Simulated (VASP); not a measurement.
# SnO in VASP: a series of runs

SnO is run at these levels: PBEsol, LDA; tasks: single point.

Program: VASP 6.6.1. These are calculated values, not measurements. Logs are shortened: lines on timing, memory, paths and dates and some standing lists are left out, and cuts for length are marked.

### Step 1. The cell of the first run

The cell holds a slab with vacuum, 4 atoms: a = 3.787 Å, b = 3.759 Å, c = 27.705 Å, α = 90.00°, β = 90.00°, γ = 90.00°.

### Step 2. Single point, PBEsol

The input, INCAR:

```
SYSTEM = SnO
PREC = Accurate
ENCUT = 520
EDIFF = 1E-6
ISMEAR = 0
SIGMA = 0.01
LREAL = .False.
LASPH = .True.
NELM = 120
ALGO = Normal
ISIF = 2
LWAVE = .False.
LCHARG = .False.
LDIPOL = .True.
IDIPOL = 3
DIPOL = 0.5 0.5 0.343
GGA = PS
NBANDS = 28
GGA_COMPAT = .False.
NELMDL = -8
```

The input, KPOINTS:

```
regular mesh
0
Gamma
  4 4 1
  0 0 0
```

The input, POSCAR:

```
SnO
1.0
    3.7870113391      0.0000000000      0.0000000000
    0.0000000000      3.7588302967      0.0000000000
    0.0000000000      0.0000000000     27.7045215992
Sn O
2 2
Direct
    0.3000000000      0.0000000000      0.3851753447
    0.8000000000      0.5000000000      0.3006332852
    0.3000000000      0.5000000000      0.3426403352
   -0.2000000000      0.0000000000      0.3431682947
```

Potentials or basis: VASP PAW PBE potentials, release 64 (Sn_d, O).

Command:

```bash
$ cat potpaw_PBE.64/Sn_d/POTCAR potpaw_PBE.64/O/POTCAR > POTCAR
$ mpirun -np 1 vasp_std > vasp.out
```

OUTCAR:

```text
SYSTEM = SnO
   PREC = Accurate
   ENCUT = 520
   EDIFF = 1E-6
   ISMEAR = 0
   LREAL = .False.
   LASPH = .True.
   NELM = 120
   ISIF = 2
   GGA = PS
   NELMDL = -8

 ion  position               nearest neighbor table
   1  0.300  0.000  0.385-   3 2.22   3 2.22   4 2.22   4 2.22   2 3.55   2 3.55   2 3.55   2 3.55

   2  0.800  0.500  0.301-   4 2.22   4 2.22   3 2.22   3 2.22   1 3.55   1 3.55   1 3.55   1 3.55

   3  0.300  0.500  0.343-   1 2.22   1 2.22   2 2.22   2 2.22
   4  0.800  0.000  0.343-   2 2.22   2 2.22   1 2.22   1 2.22

  LATTYP: Found a simple orthorhombic cell.
 ALAT       =     3.7588302967
 B/A-ratio  =     1.0074972904
 C/A-ratio  =     7.3705167332

  Lattice vectors:

 A1 = (   0.0000000000,  -3.7588302967,   0.0000000000)
 A2 = (   3.7870113391,   0.0000000000,   0.0000000000)
 A3 = (   0.0000000000,   0.0000000000,  27.7045215992)

Analysis of symmetry for initial positions (statically):
=====================================================================
 Subroutine PRICEL returns:
 Original cell was already a primitive cell.

 Routine SETGRP: Setting up the symmetry group for a
 simple orthorhombic supercell.

 Subroutine GETGRP returns: Found  8 space group operations
 (whereof  2 operations were pure point group operations)
 out of a pool of  8 trial point group operations.

The static configuration has the point symmetry C_1h.
 The point group associated with its full space group is D_2h.

Analysis of symmetry for dynamics (positions and initial velocities):
=====================================================================
 Subroutine PRICEL returns:
 Original cell was already a primitive cell.

 Routine SETGRP: Setting up the symmetry group for a
 simple orthorhombic supercell.

 Subroutine GETGRP returns: Found  8 space group operations
 (whereof  2 operations were pure point group operations)
 out of a pool of  8 trial point group operations.

The dynamic configuration has the point symmetry C_1h.
 The point group associated with its full space group is D_2h.

 Subroutine INISYM returns: Found  8 space group operations
 (whereof  2 operations are pure point group operations),
[... 83 lines left out ...]
   NELM   =    120;   NELMIN=  2; NELMDL= -8     # of ELM steps
   EDIFF  = 0.1E-05   stopping-criterion for ELM
   LREAL  =      F    real-space projection
   EDIFFG = 0.1E-04   stopping-criterion for IOM
   NSW    =      0    number of steps for IOM
   IBRION =     -1    ionic relax: 0-MD 1-quasi-New 2-CG
   NFREE  =      0    steps in history (QN), initial steepest desc. (CG)
   ISIF   =      2    stress and relaxation
   ISYM   =      2    0-nonsym 1-usesym 2-fastsym
   POTIM  = 0.5000    time-step for ionic-motion
   TEBEG  =    0.0;   TEEND  =   0.0 temperature during run
   PSTRESS=    0.0 pullay stress
   NELECT =      40.0000    total number of electrons
   NUPDOWN=      -1.0000    fix difference up-down
   EMIN   =  10.00;   EMAX   =-10.00  energy-range for DOS
   EFERMI =   0.00;   METHOD = LEGACY
   ISMEAR =     0;   SIGMA  =   0.01  broadening in eV -4-tet -1-fermi 0-gaus
   EFERMI_NEDOS =   21; number of points for ismear=-14 and -15
   IALGO  =     38    algorithm
   IMIX   =      4    mixing-type and parameters
     AMIX     =   0.40;   BMIX     =  1.00
     AMIX_MAG =   1.60;   BMIX_MAG =  1.00
  volume/ion in A,a.u.               =      98.59       665.33
  Fermi-wavevector in a.u.,A,eV,Ry     =   0.763475  1.442759  7.930756  0.582894
  Thomas-Fermi vector in A             =   1.863165
   LORBIT       =      0    0 simple, 1 ext, 2 COOP (PROOUT), +10 PAW based schemes
   GGA     = PS    functional components
   LHFCALC =     F    Hartree Fock is set to
   AEXX    =    0.0000 exact exchange contribution
   IVDW    =     0    specifies the selected vdW correction
   LEPSILON=     F    determine dielectric tensor
   LRPA    =     F    only Hartree local field effects (RPA)
 non-spin polarized calculation
 Gauss-broadening in eV      SIGMA  =   0.01
  energy-cutoff  :      520.00
  volume of cell :      394.37
 maximum number of plane-waves:     10676
   NGX = 15   NGY = 13   NGZ =103

 dipolmoment           0.000000      0.000000     -0.000002 electrons x Angstroem

 number of electron      40.0000003 magnetization

 dipolmoment           0.000000      0.000000      0.000000 electrons x Angstroem

 Free energy of the ion-electron system (eV)
  ---------------------------------------------------
  ext. energy  EPLUGINS =         0.00000000
  ---------------------------------------------------
  free energy    TOTEN  =       -23.88028191 eV

  energy without entropy =      -23.88028191  energy(sigma->0) =      -23.88028191

 E-fermi :  -3.4367     XC(G=0):  -2.3489

 val. band max:       -3.4941334508   @ k =   0.0000   0.2500   0.0000
 cond. band min:      -0.3840337843   @ k =   0.0000   0.0000   0.0000
 fundamental gap:      3.1100996665
 Fermi energy:        -3.4367404503

 k-point     1 :       0.0000    0.0000    0.0000
  band No.  band energies     occupation
      1     -24.0640      2.00000
      2     -23.6311      2.00000
      3     -23.5924      2.00000
      4     -23.5922      2.00000
      5     -23.5607      2.00000
      6     -23.5377      2.00000
[... 268 lines left out ...]
     27       4.2322      0.00000
     28       4.2322      0.00000

------------------------ aborting loop because EDIFF is reached ----------------------------------------

 vacuum level on the upper side and lower side of the slab       (xc-potential included)        -0.007        -0.007

  FORCE on cell =-STRESS in cart. coord.  units (eV):
  Direction    XX          YY          ZZ          XY          YZ          ZX
  --------------------------------------------------------------------------------------
  -------------------------------------------------------------------------------------
  Total        0.3973437      0.3949322      0.3641922      0.0000000      0.0000000      0.0000000
  in kB        1.6142728      1.6044758      1.4795897      0.0000000      0.0000000      0.0000000
  external PRESSURE =       1.5661128 kB  Pullay stress =       0.0000000 kB

 VOLUME and BASIS-vectors are now :
 -----------------------------------------------------------------------------
  energy-cutoff  :      520.00
  volume of cell :      394.37
      direct lattice vectors                 reciprocal lattice vectors
     3.787011339  0.000000000  0.000000000     0.264060472  0.000000000  0.000000000
     0.000000000  3.758830297  0.000000000     0.000000000  0.266040210  0.000000000
     0.000000000  0.000000000 27.704521599     0.000000000  0.000000000  0.036095191

 POSITION                                       TOTAL-FORCE (eV/Angst)
 -----------------------------------------------------------------------------------
      1.13610      0.00000     10.67110         0.000000      0.000000      0.185571
      3.02961      1.87942      8.32890         0.000000     -0.000000     -0.185571
      1.13610      1.87942      9.49269        -0.000000      0.000000     -0.005818
      3.02961      0.00000      9.50731        -0.000000      0.000000      0.005818
 -----------------------------------------------------------------------------------
    total drift:                               -0.000123      0.000000      0.000006

  FREE ENERGIE OF THE ION-ELECTRON SYSTEM (eV)
  ---------------------------------------------------
  free  energy   TOTEN  =       -23.8802819112 eV

  energy  without entropy=      -23.8802819112  energy(sigma->0) =      -23.88028191

 vacuum level on the upper side and lower side of the slab         2.025         2.025
```

stdout:

```text
POSCAR found type information on POSCAR SnO
 POSCAR found :  2 types and       4 ions
 scaLAPACK will be used
 -----------------------------------------------------------------------------
|                                                                             |
|                                                                             |
|     You enforced a specific xc type in the INCAR file but a different       |
|     I HOPE YOU KNOW WHAT YOU ARE DOING!                                     |
|                                                                             |
 -----------------------------------------------------------------------------

 LDA part: xc-table for (Slater+PW92), standard interpolation
 POSCAR, INCAR and KPOINTS ok, starting setup
 FFT: planning ... GRIDC
 FFT: planning ... GRID_SOFT
 FFT: planning ... GRID
 WAVECAR not read
 entering main loop
```

It took 4.5 min on 1 thread of Intel Xeon 8481C, shared host; peak memory 0.42 GiB.

What came out:

- Free energy: -23.8803 eV
- Largest force: 0.186 eV/Å
- Band gap on the k mesh: 3.11 eV (least direct gap 3.18 eV)

Forces in eV/Å, atoms in the order of the input:
```
Sn   0.000  0.000  0.186
Sn   0.000  0.000 -0.186
O    0.000  0.000 -0.006
O    0.000  0.000  0.006
```

Caveat: the PAW data sets were made with another functional, which shifts forces and pressure a little; spin-orbit coupling is left out, which moves the levels of the heavy elements.

### Step 3. Single point, PBEsol

The input, INCAR:

```
ALGO = Normal
DIPOL = 0.5 0.5 0.343
EDIFF = 1E-6
ENCUT = 520
GGA = PS
GGA_COMPAT = F
IDIPOL = 3
ISIF = 2
ISMEAR = 0
LASPH = T
LCHARG = F
LDIPOL = T
LREAL = F
LWAVE = F
NBANDS = 28
NELM = 120
NELMDL = -8
PREC = Accurate
SIGMA = 0.01
```

The input, KPOINTS:

```
k-points
0
Gamma
  4 4 1
```

POSCAR is that of step 2.

Potentials or basis: VASP PAW PBE potentials, release 64 (Sn_d, O).

Command:

```bash
$ cat potpaw_PBE.64/Sn_d/POTCAR potpaw_PBE.64/O/POTCAR > POTCAR
$ mpirun -np 1 vasp_std > vasp.out
```

Run time: 3.6 min. Hardware: 1 thread of Intel Xeon 8481C, shared host; peak memory 0.42 GiB.

It converged, with:

```yaml
Free_energy: -23.8803 eV
Largest_force: 0.186 eV/Å
Band_gap_on_the_k_mesh: 3.11 eV (least direct gap 3.18 eV)
```

Forces on the atoms (eV/Å):
```
Sn   0.000  0.000  0.186
Sn   0.000  0.000 -0.186
O    0.000  0.000 -0.006
O    0.000  0.000  0.006
```

Levels at points of the mesh, in eV from the valence-band top:
| k point | band 17 | band 18 | band 19 | band 20 | band 21 | band 22 | band 23 | band 24 |
| --- | --- | --- | --- | --- | --- | --- | --- | --- |
| (0.00, 0.00, 0.00) | -2.24 | -1.82 | -1.82 | -0.07 | 3.11 | 3.19 | 5.37 | 5.43 |
| (0.50, 0.00, 0.00) | -3.52 | -3.52 | -0.54 | -0.54 | 3.18 | 3.18 | 5.94 | 5.94 |
| (0.00, 0.50, 0.00) | -3.55 | -3.55 | -0.52 | -0.52 | 3.16 | 3.16 | 5.97 | 5.97 |
| (0.50, 0.50, 0.00) | -1.15 | -1.15 | -0.62 | -0.62 | 3.12 | 3.12 | 5.29 | 5.29 |

Caveat: the PAW data sets were made with another functional, which shifts forces and pressure a little; spin-orbit coupling is left out, which moves the levels of the heavy elements.

### Step 4. Single point, LDA

The input, INCAR:

```
PREC = Accurate
ENCUT = 520
EDIFF = 1E-6
ISMEAR = 0
SIGMA = 0.01
LREAL = False
LASPH = True
NELM = 120
ALGO = Normal
ISIF = 2
LWAVE = False
LCHARG = True
LDIPOL = True
IDIPOL = 3
DIPOL = 0.5 0.5 0.343
LELF = True
LVHAR = True
LVACPOTAV = True
NBANDS = 28
GGA_COMPAT = False
NELMDL = -8
```

The input, KPOINTS:

```
regular mesh
0
Gamma
  6 6 1
```

POSCAR is that of step 3.

Potentials or basis: VASP PAW LDA potentials, release 64 (Sn_d, O).

Command:

```bash
$ cat potpaw_LDA.64/Sn_d/POTCAR potpaw_LDA.64/O/POTCAR > POTCAR
$ mpirun -np 1 vasp_std > vasp.out
```

OUTCAR:

```text
PREC = Accurate
   ENCUT = 520
   EDIFF = 1E-6
   ISMEAR = 0
   LREAL = False
   LASPH = True
   NELM = 120
   ISIF = 2
   NELMDL = -8

 ion  position               nearest neighbor table
   1  0.300  0.000  0.385-   3 2.22   3 2.22   4 2.22   4 2.22   2 3.55   2 3.55   2 3.55   2 3.55

   2  0.800  0.500  0.301-   4 2.22   4 2.22   3 2.22   3 2.22   1 3.55   1 3.55   1 3.55   1 3.55

   3  0.300  0.500  0.343-   1 2.22   1 2.22   2 2.22   2 2.22
   4  0.800  0.000  0.343-   2 2.22   2 2.22   1 2.22   1 2.22

  LATTYP: Found a simple orthorhombic cell.
 ALAT       =     3.7588302967
 B/A-ratio  =     1.0074972904
 C/A-ratio  =     7.3705167332

  Lattice vectors:

 A1 = (   0.0000000000,  -3.7588302967,   0.0000000000)
[... 687 lines left out ...]
  Total       -0.9720697     -0.9710761     -0.4814293     -0.0000000      0.0000000     -0.0000000
  in kB       -3.9491899     -3.9451530     -1.9558841     -0.0000000      0.0000000     -0.0000000
  external PRESSURE =      -3.2834090 kB  Pullay stress =       0.0000000 kB

 VOLUME and BASIS-vectors are now :
 -----------------------------------------------------------------------------
  energy-cutoff  :      520.00
  volume of cell :      394.37
      direct lattice vectors                 reciprocal lattice vectors
     3.787011339  0.000000000  0.000000000     0.264060472  0.000000000  0.000000000
     0.000000000  3.758830297  0.000000000     0.000000000  0.266040210  0.000000000
     0.000000000  0.000000000 27.704521599     0.000000000  0.000000000  0.036095191

 POSITION                                       TOTAL-FORCE (eV/Angst)
 -----------------------------------------------------------------------------------
      1.13610      0.00000     10.67110         0.000000     -0.000000     -0.177255
      3.02961      1.87942      8.32890         0.000000     -0.000000      0.177255
      1.13610      1.87942      9.49269        -0.000000      0.000000     -0.001476
      3.02961      0.00000      9.50731        -0.000000      0.000000      0.001476
 -----------------------------------------------------------------------------------
    total drift:                               -0.000125      0.000000      0.000016

  FREE ENERGIE OF THE ION-ELECTRON SYSTEM (eV)
  ---------------------------------------------------
  free  energy   TOTEN  =       -25.2765113570 eV

  energy  without entropy=      -25.2765113570  energy(sigma->0) =      -25.27651136

 vacuum level on the upper side and lower side of the slab         2.036         2.036
```

stdout:

```text
POSCAR found type information on POSCAR SnO
 POSCAR found :  2 types and       4 ions
 scaLAPACK will be used
 LDA part: xc-table for (Slater(with rela. corr.)+CA(PZ))
 , standard interpolation
 POSCAR, INCAR and KPOINTS ok, starting setup
 FFT: planning ... GRIDC
 FFT: planning ... GRID_SOFT
 FFT: planning ... GRID
 WAVECAR not read
 entering main loop
 -----------------------------------------------------------------------------
|                                                                             |
|           W    W    AA    RRRRR   N    N  II  N    N   GGGG   !!!           |
|           W    W   A  A   R    R  NN   N  II  NN   N  G    G  !!!           |
|           W    W  A    A  R    R  N N  N  II  N N  N  G       !!!           |
|           W WW W  AAAAAA  RRRRR   N  N N  II  N  N N  G  GGG   !            |
|           WW  WW  A    A  R   R   N   NN  II  N   NN  G    G                |
|           W    W  A    A  R    R  N    N  II  N    N   GGGG   !!!           |
|                                                                             |
|     Did not find any points to average over, which means that no vacuum     |
|     field-free region was found. Please increase the size of  your cell     |
|     in the dimension of the dipole correction to obtain accurate            |
|     workfunction values.                                                    |
|                                                                             |
 -----------------------------------------------------------------------------
```

Wall time 4.8 min (1 thread of Intel Xeon 8481C, shared host); peak memory 0.4 GiB.

What came out:

```yaml
Free_energy: -25.2765 eV
Largest_force: 0.177 eV/Å
Band_gap_on_the_k_mesh: 3.00 eV (least direct gap 3.08 eV)
```

Forces in eV/Å, atoms in the order of the input:
```
Sn   0.000  0.000 -0.177
Sn   0.000  0.000  0.177
O    0.000  0.000 -0.001
O    0.000  0.000  0.001
```

Caveat: spin-orbit coupling is left out, which moves the levels of the heavy elements.
